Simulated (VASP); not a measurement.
TiO2: single point with LDA

TiO2:

```
CELL_PARAMETERS angstrom
2.62757 -2.62762 -0.01974
2.62757 2.62762 -0.01974
-2.59366 0.00000 4.51978
ATOMIC_POSITIONS crystal
Ti 0.12501 0.87499 0.25000
Ti 0.87499 0.12501 0.75000
O 0.33968 0.08969 0.67936
O 0.66032 0.91031 0.32064
O 0.91031 0.66032 0.82064
O 0.08969 0.33968 0.17936
```

```json
{"Program": "VASP 6.6.1", "Task": "single point", "Functional": "LDA", "Potentials or basis": "VASP PAW LDA potentials, release 64 (Ti_sv, O)", "Cutoff": "520 eV", "k mesh": "8 × 8 × 6", "Occupations": "gaussian, width 0.02 eV", "Spin": "no spin polarisation"}
```

```json
{"Pressure": "13.9 GPa", "Largest force": "0.049 eV/Å", "Band gap on the k mesh": "1.92 eV (least direct gap 2.43 eV)"}
```

Forces in eV/Å, atoms in the order of the input:
```
Ti   0.000  0.000  0.000
Ti   0.000  0.000  0.000
O    0.000  0.000  0.049
O    0.000  0.000 -0.049
O    0.000  0.000 -0.049
O    0.000  0.000  0.049
```

Levels at points of the mesh, in eV from the valence-band top:
```csv
k point,band 21,band 22,band 23,band 24,band 25,band 26,band 27,band 28
"(0.00, 0.00, 0.00)",-0.72,-0.72,-0.70,-0.70,1.92,2.95,3.87,3.87
"(0.50, 0.00, 0.00)",-2.25,-1.24,-0.90,-0.69,3.33,3.48,3.81,4.04
"(0.50, 0.50, 0.00)",-2.49,-2.49,0.00,0.00,3.69,3.69,4.19,4.19
"(0.00, 0.00, 0.50)",-1.44,-1.44,-0.26,-0.26,2.41,2.41,3.96,3.96
"(0.50, 0.00, 0.50)",-2.25,-1.24,-0.90,-0.69,3.33,3.48,3.81,4.04
"(0.50, 0.50, 0.50)",-2.49,-2.49,0.00,0.00,3.69,3.69,4.19,4.19
```

It took 92 s on 1 thread of Intel(R) Xeon(R) 6975P-C (Granite Rapids), on a shared host, peak memory 0.28 GiB.

Caveat: the cell stands under pressure. A k mesh can miss the band edges.
